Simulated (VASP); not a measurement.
# C in VASP: single point with PBEsol+D4

Aim: the single point of C with PBEsol+D4.

Program: VASP 6.6.1. These are calculated values, not measurements. Logs are shortened: lines on timing, memory, paths and dates and some standing lists are left out, and cuts for length are marked.

## (1) The cell of the first run

The cell holds a slab with vacuum, 2 atoms: a = 2.457 Å, b = 2.457 Å, c = 22.818 Å, α = 90.00°, β = 90.00°, γ = 120.00°.

## (2) Single point, PBEsol+D4

INCAR reads:

```
ALGO     = Normal         # electronic algorithm
DIPOL    = 0.5 0.5 0.655
EDIFF    = 1E-6           # SCF threshold, eV
ENCUT    = 520            # plane-wave cutoff, eV
GGA      = PS             # functional
GGA_COMPAT= False        
IDIPOL   = 3            
ISIF     = 2              # what is computed and relaxed
ISMEAR   = 0              # smearing method
IVDW     = 13             # dispersion correction
LASPH    = True           # aspherical terms in the spheres
LCHARG   = False          # write CHGCAR
LDIPOL   = True         
LREAL    = False          # projectors in reciprocal space
LWAVE    = False          # write WAVECAR
NBANDS   = 11             # bands
NELM     = 120            # most SCF steps
NELMDL   = -8           
PREC     = Accurate       # precision mode
SIGMA    = 0.04           # smearing width, eV
```

KPOINTS reads:

```
k-points
0
Gamma
  15 15 1
```

POSCAR reads:

```
C
1.0
    2.4568680386      0.0000000000      0.0000000000
   -1.2284340193      2.1277101352      0.0000000000
    0.0000000000      0.0000000000     22.8181867749
C
2
Direct
    1.0000000000      0.0000000000      0.6552044615
    0.3333333333      0.6666666667      0.6555815842
```

Potentials or basis: VASP PAW PBE potentials, release 64 (C).

Started as:

```
$ cat potpaw_PBE.64/C/POTCAR > POTCAR
$ mpirun -np 1 vasp_std > vasp.out
```

OUTCAR:

```text
EDIFF = 1E-6
   ENCUT = 520
   GGA = PS
   ISIF = 2
   ISMEAR = 0
   IVDW = 13
   LASPH = True
   LREAL = False
   NELM = 120
   NELMDL = -8
   PREC = Accurate

 ion  position               nearest neighbor table
   1  0.000  0.000  0.655-   2 1.42   2 1.42   2 1.42
   2  0.333  0.667  0.656-   1 1.42   1 1.42   1 1.42

  LATTYP: Found a hexagonal cell.
 ALAT       =     2.4568680386
 C/A-ratio  =     9.2875101212

  Lattice vectors:

 A1 = (   2.4568680386,   0.0000000000,   0.0000000000)
 A2 = (  -1.2284340193,   2.1277101352,   0.0000000000)
 A3 = (   0.0000000000,   0.0000000000,  22.8181867749)

Analysis of symmetry for initial positions (statically):
=====================================================================
 Subroutine PRICEL returns:
 Original cell was already a primitive cell.

 Routine SETGRP: Setting up the symmetry group for a
 hexagonal supercell.

 Subroutine GETGRP returns: Found 12 space group operations
 (whereof  6 operations were pure point group operations)
 out of a pool of 24 trial point group operations.

The static configuration has the point symmetry C_3v.
 The point group associated with its full space group is D_3d.

Analysis of symmetry for dynamics (positions and initial velocities):
=====================================================================
 Subroutine PRICEL returns:
 Original cell was already a primitive cell.

 Routine SETGRP: Setting up the symmetry group for a
 hexagonal supercell.

 Subroutine GETGRP returns: Found 12 space group operations
 (whereof  6 operations were pure point group operations)
 out of a pool of 24 trial point group operations.

The dynamic configuration has the point symmetry C_3v.
 The point group associated with its full space group is D_3d.

 Subroutine INISYM returns: Found 12 space group operations
 (whereof  6 operations are pure point group operations),
 and found     1 'primitive' translations

----------------------------------------------------------------------------------------

                                     Primitive cell

  volume of cell :     119.2821

  direct lattice vectors                    reciprocal lattice vectors
     2.456868039  0.000000000  0.000000000     0.407022267  0.234994416  0.000000000
    -1.228434019  2.127710135  0.000000000     0.000000000  0.469988831  0.000000000
     0.000000000  0.000000000 22.818186775     0.000000000  0.000000000  0.043824692

  length of vectors
     2.456868039  2.456868039 22.818186775     0.469988831  0.469988831  0.043824692

  position of ions in fractional coordinates (direct lattice)
     0.000000000  0.000000000  0.655204461
     0.333333333  0.666666667  0.655581584

  ion indices of the primitive-cell ions
   primitive index   ion index
                 1           1
                 2           2

----------------------------------------------------------------------------------------

 KPOINTS: k-points

Automatic generation of k-mesh.
 Grid dimensions read from file:
 generate k-points for:   15   15    1

 Generating k-lattice:

  Cartesian coordinates                     Fractional coordinates (reciprocal lattice)
     0.027134818  0.015666294  0.000000000     0.066666667  0.000000000  0.000000000
     0.000000000  0.031332589  0.000000000     0.000000000  0.066666667  0.000000000
     0.000000000  0.000000000  0.043824692     0.000000000  0.000000000  1.000000000

  Length of vectors
     0.031332589  0.031332589  0.043824692

  Shift w.r.t. Gamma in fractional coordinates (k-lattice)
     0.000000000  0.000000000  0.000000000

 Subroutine IBZKPT returns following result:
 ===========================================

 Found     27 irreducible k-points:

 Following reciprocal coordinates:
            Coordinates               Weight
  0.000000  0.000000  0.000000      1.000000
  0.066667 -0.000000  0.000000      6.000000
  0.133333  0.000000  0.000000      6.000000
  0.200000 -0.000000  0.000000      6.000000
  0.266667  0.000000  0.000000      6.000000
  0.333333  0.000000  0.000000      6.000000
[... 16 lines left out ...]
  0.333333  0.200000  0.000000     12.000000
  0.400000  0.200000  0.000000      6.000000
 [... further k-points ...]
   k-points           NKPTS =     27   k-points in BZ     NKDIM =     27   number of bands    NBANDS=     11
   number of dos      NEDOS =    301   number of ions     NIONS =      2
   total plane-waves  NPLWV =  58320
   dimension x,y,z NGX =    18 NGY =   18 NGZ =  180
   dimension x,y,z NGXF=    36 NGYF=   36 NGZF=  360
   ions per type =               2
   NGX,Y,Z   is equivalent  to a cutoff of  12.18, 12.18, 13.11 a.u.
   NGXF,Y,Z  is equivalent  to a cutoff of  24.36, 24.36, 26.23 a.u.
 SYSTEM =  unknown system
   PREC   = accura    normal or accurate (medium, high low for compatibility)
   ISTART =      0    job   : 0-new  1-cont  2-samecut
   ICHARG =      2    charge: 1-file 2-atom 10-const
   ISPIN  =      1    spin polarized calculation?
   LNONCOLLINEAR =      F non collinear calculations
   LSORBIT =      F    spin-orbit coupling
   LASPH  =      T    aspherical Exc in radial PAW
   ENCUT  =  520.0 eV  38.22 Ry    6.18 a.u.   4.57  4.57 42.43*2*pi/ulx,y,z
   NELM   =    120;   NELMIN=  2; NELMDL= -8     # of ELM steps
   EDIFF  = 0.1E-05   stopping-criterion for ELM
   LREAL  =      F    real-space projection
   EDIFFG = 0.1E-04   stopping-criterion for IOM
   NSW    =      0    number of steps for IOM
   IBRION =     -1    ionic relax: 0-MD 1-quasi-New 2-CG
   NFREE  =      0    steps in history (QN), initial steepest desc. (CG)
   ISIF   =      2    stress and relaxation
   ISYM   =      2    0-nonsym 1-usesym 2-fastsym
   POTIM  = 0.5000    time-step for ionic-motion
   TEBEG  =    0.0;   TEEND  =   0.0 temperature during run
   PSTRESS=    0.0 pullay stress
   NELECT =       8.0000    total number of electrons
   NUPDOWN=      -1.0000    fix difference up-down
   EMIN   =  10.00;   EMAX   =-10.00  energy-range for DOS
   EFERMI =   0.00;   METHOD = LEGACY
   ISMEAR =     0;   SIGMA  =   0.04  broadening in eV -4-tet -1-fermi 0-gaus
   EFERMI_NEDOS =   21; number of points for ismear=-14 and -15
   IALGO  =     38    algorithm
   IMIX   =      4    mixing-type and parameters
     AMIX     =   0.40;   BMIX     =  1.00
     AMIX_MAG =   1.60;   BMIX_MAG =  1.00
  volume/ion in A,a.u.               =      59.64       402.48
  Fermi-wavevector in a.u.,A,eV,Ry     =   0.665140  1.256932  6.019369  0.442411
  Thomas-Fermi vector in A             =   1.739043
   LORBIT       =      0    0 simple, 1 ext, 2 COOP (PROOUT), +10 PAW based schemes
   GGA     = PS    functional components
   LHFCALC =     F    Hartree Fock is set to
   AEXX    =    0.0000 exact exchange contribution
   IVDW    =    13    specifies the selected vdW correction
   LEPSILON=     F    determine dielectric tensor
   LRPA    =     F    only Hartree local field effects (RPA)
 non-spin polarized calculation
 Gauss-broadening in eV      SIGMA  =   0.04
  energy-cutoff  :      520.00
  volume of cell :      119.28
 maximum number of plane-waves:      3256
   NGX =  9   NGY =  9   NGZ = 85

 dipolmoment           0.000000      0.000000     -0.000001 electrons x Angstroem

 number of electron       7.9999999 magnetization

 dipolmoment           0.000000      0.000000      0.000006 electrons x Angstroem

 Free energy of the ion-electron system (eV)
  ---------------------------------------------------
  ext. energy  EPLUGINS =         0.00000000
  ---------------------------------------------------
  free energy    TOTEN  =       -19.27974865 eV

  energy without entropy =      -19.27934744  energy(sigma->0) =      -19.27954804

 E-fermi :  -2.9726     XC(G=0):  -1.9195

 val. band max:       -2.9726313769   @ k =   0.3333   0.3333   0.0000
 cond. band min:      -2.9726311979   @ k =   0.3333   0.3333   0.0000
 fundamental gap:      0.0000001790
 Fermi energy:        -2.9726312873

 k-point     1 :       0.0000    0.0000    0.0000
  band No.  band energies     occupation
      1     -22.5457      2.00000
      2     -10.6962      2.00000
      3      -5.9737      2.00000
      4      -5.9737      2.00000
      5       0.3967      0.00000
      6       1.1769      0.00000
      7       1.3841      0.00000
      8       2.0454      0.00000
      9       2.4576      0.00000
     10       3.6961      0.00000
     11       4.1237      0.00000

 k-point     2 :       0.0667   -0.0000    0.0000
  band No.  band energies     occupation
      1     -22.4400      2.00000
      2     -10.5693      2.00000
      3      -6.3996      2.00000
      4      -6.2003      2.00000
      5       0.5400      0.00000
      6       1.3227      0.00000
      7       1.5315      0.00000
      8       2.1918      0.00000
      9       2.6036      0.00000
     10       3.8277      0.00000
     11       4.2674      0.00000

 k-point     3 :       0.1333    0.0000    0.0000
  band No.  band energies     occupation
      1     -22.1233      2.00000
      2     -10.1906      2.00000
      3      -7.5324      2.00000
      4      -6.7737      2.00000
      5       0.9698      0.00000
      6       1.7596      0.00000
      7       1.9736      0.00000
      8       2.6305      0.00000
      9       3.0418      0.00000
     10       4.2628      0.00000
     11       4.6961      0.00000
[... 267 lines left out ...]
 k-point    23 :       0.3333    0.2000    0.0000
  band No.  band energies     occupation
      1     -17.5762      2.00000
      2     -14.6252      2.00000
      3     -11.7302      2.00000
      4      -5.1511      2.00000
      5      -0.9231      0.00000
      6       7.3207      0.00000
      7       7.8223      0.00000
      8       8.0193      0.00000
      9       8.6043      0.00000
     10       8.9460      0.00000
     11       9.6012      0.00000

 k-point    24 :       0.4000    0.2000    0.0000
  band No.  band energies     occupation
      1     -16.6124      2.00000
      2     -15.7012      2.00000
      3     -11.8618      2.00000
      4      -4.4899      2.00000
      5      -1.6745      0.00000
      6       7.9427      0.00000
      7       8.3400      0.00000
      8       9.0768      0.00000
      9       9.2864      0.00000
     10      10.3429      0.00000
     11      10.6562      0.00000

 [... further k-points ...]

------------------------ aborting loop because EDIFF is reached ----------------------------------------

 vacuum level on the upper side and lower side of the slab       (xc-potential included)        -0.010        -0.010

  DFT-D4 for vdW energy calculation

  Edisp (eV):   -0.09776

  FORCE on cell =-STRESS in cart. coord.  units (eV):
  Direction    XX          YY          ZZ          XY          YZ          ZX
  --------------------------------------------------------------------------------------
  -------------------------------------------------------------------------------------
  Total       0.12508     0.12508    -0.01190     0.00000     0.00000     0.00000
  in kB       1.68002     1.68002    -0.15983     0.00000     0.00000     0.00000
  external pressure =        1.07 kB  Pullay stress =        0.00 kB

 VOLUME and BASIS-vectors are now :
 -----------------------------------------------------------------------------
  energy-cutoff  :      520.00
  volume of cell :      119.28
      direct lattice vectors                 reciprocal lattice vectors
     2.456868039  0.000000000  0.000000000     0.407022267  0.234994416  0.000000000
    -1.228434019  2.127710135  0.000000000     0.000000000  0.469988831  0.000000000
     0.000000000  0.000000000 22.818186775     0.000000000  0.000000000  0.043824692

 POSITION                                       TOTAL-FORCE (eV/Angst)
 -----------------------------------------------------------------------------------
      0.00000      0.00000     14.95058        -0.000000      0.000000      0.145578
     -0.00000      1.41847     14.95918         0.000000      0.000000     -0.145578
 -----------------------------------------------------------------------------------
    total drift:                                0.000000     -0.000000      0.000067

  FREE ENERGIE OF THE ION-ELECTRON SYSTEM (eV)
  ---------------------------------------------------
  free  energy   TOTEN  =       -19.3775072358 eV

  energy  without entropy=      -19.3771060344  energy(sigma->0) =      -19.37730664

 vacuum level on the upper side and lower side of the slab         1.317         1.317
```

Wall time 48 s (1 thread of Intel Xeon 8481C, shared host); peak memory 0.22 GiB.

What came out:

```
Free energy                : -19.3775 eV
Largest force              : 0.146 eV/Å
Band gap on the k mesh     : zero (filled and empty bands touch)
Dispersion energy per atom : -0.049 eV
```

Forces in eV/Å, atoms in the order of the input:
```
C    0.000  0.000  0.146
C    0.000  0.000 -0.146
```

Levels at points of the mesh, in eV from the Fermi level:
```csv
k point,band 1,band 2,band 3,band 4,band 5,band 6,band 7,band 8
"(0.00, 0.00, 0.00)",-19.57,-7.72,-3.00,-3.00,3.37,4.15,4.36,5.02
```

Caveat: the PAW data sets were made with another functional, which shifts forces and pressure a little.
